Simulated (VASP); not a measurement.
Write the native input for VASP 6.6.1 that does the following.

```yaml
Task: single point
Functional: PBEsol
Potentials_or_basis: VASP PAW PBE potentials, release 64 (Fe, W_sv, Se)
Cutoff: 520 eV
k_mesh: 3 × 3 × 2
Occupations: gaussian, width 0.05 eV
Spin: collinear spin, antiferromagnetic start
Starting_moments: "[2.95, -2.96, -0.07, -0.06, -0.07, 0.07, 0.07, 0.06, 0.06, 0.07, 0.07, 0.02, -0.07, -0.06, -0.07, -0.02, 0.07, 0.07, 0.07, 0.02, -0.07, -0.06, -0.07, -0.02] μB"
Hubbard_terms: Fe d U = 4.0 eV
Dipole_correction: no
Further_INCAR_settings: LREAL = Auto; ALGO = Normal; EDIFF = 1e-06; NBANDS = 120
```

The structure of FeW3Se8 lies in POSCAR:

```
FeW3Se8
1.0
    6.5799969000      0.0000000000      0.0000000000
   -3.2899985000      5.6984445000      0.0000000000
    0.0000000000      0.0000000000     12.9700000000
Fe W Se
2 6 16
Direct
    0.1692372192      0.3421101422      0.2497286309
    0.3350807218      0.1648384281      0.7496313223
    0.1659761925      0.8326171651      0.2497396291
    0.6646567471      0.3305759986      0.2497550485
    0.6652153227      0.8325629812      0.2497642327
    0.3329529094      0.6654213286      0.7496579791
    0.8339971795      0.1664718283      0.7496903644
    0.8340717168      0.6651235551      0.7496419673
    0.1684530634      0.3310372453      0.6229887147
    0.1673988872      0.8326193768      0.6223404954
    0.6666810468      0.3317610711      0.6223619150
    0.6671186974      0.8324331285      0.6215460384
    0.3301870967      0.1686105457      0.1233922688
    0.3344510351      0.6707143026      0.1215747954
    0.8352677514      0.1677255171      0.1229481443
    0.8317481591      0.6648446680      0.1216485608
    0.1683463486      0.3312803602      0.8764307298
    0.1673303351      0.8326187156      0.8769335440
    0.6665791997      0.3318532286      0.8769442831
    0.6670217941      0.8322601501      0.8777853668
    0.3299647560      0.1688404881      0.3760438635
    0.3344410268      0.6708420838      0.3779314257
    0.8353903413      0.1679210890      0.3765569990
    0.8318705069      0.6649110040      0.3778534753
```

One way to write it, as run:

INCAR

```
SYSTEM = FeW3Se8
PREC = Accurate
ENCUT = 520
EDIFF = 1E-6
ISMEAR = 0
SIGMA = 0.05
LREAL = Auto
LASPH = .TRUE.
NELM = 150
ALGO = Normal
ISIF = 2
LWAVE = .FALSE.
LCHARG = .FALSE.
ISPIN = 2
MAGMOM = 2.95 -2.96 -0.07 -0.06 -0.07 0.07 0.07 0.06 0.06 0.07 0.07 0.02 -0.07 -0.06 -0.07 -0.02 0.07 0.07 0.07 0.02 -0.07 -0.06 -0.07 -0.02
LORBIT = 11
LMAXMIX = 4
LDAU = .TRUE.
LDAUTYPE = 2
LDAUL = 2 -1 -1
LDAUU = 4 0 0
LDAUJ = 0 0 0
LDAUPRINT = 1
GGA = PS
NBANDS = 120
LUSENCCL = .FALSE.
```

KPOINTS

```
regular mesh
0
G
  3 3 2
  0 0 0
```

Potentials or basis: VASP PAW PBE potentials, release 64 (Fe, W_sv, Se).

The run is started by

```sh
$ cat potpaw_PBE.64/Fe/POTCAR potpaw_PBE.64/W_sv/POTCAR potpaw_PBE.64/Se/POTCAR > POTCAR
$ mpirun -np 1 vasp_std > vasp.out
```

It gave:

```json
{
 "Pressure": "0.3 GPa",
 "Largest force": "0.121 eV/Å",
 "Band gap on the k mesh": "0.19 eV",
 "Net moment": "0.00 μB per cell",
 "Site moments": "Fe +3.16, -3.16; W -0.13, -0.12, +0.12, +0.13 (each value once); Se +0.06, +0.02, -0.06, -0.02 (each value once) μB",
 "Valence electrons inside the program's atomic spheres": "Fe 6.99; W 12.00; Se 3.86, 3.88 (each value once)"
}
```

Caveat: the antiferromagnetic order is the one typed at the start, and another may lie lower; the PAW data sets were made with another functional, which shifts forces and pressure a little; spin-orbit coupling is left out, which moves the levels of the heavy elements.

Wall time 11 min on 1 × NVIDIA H100 80GB with 1 thread of AMD EPYC 7R13 Processor (Zen 3) (shared host), peak memory 2 GiB.
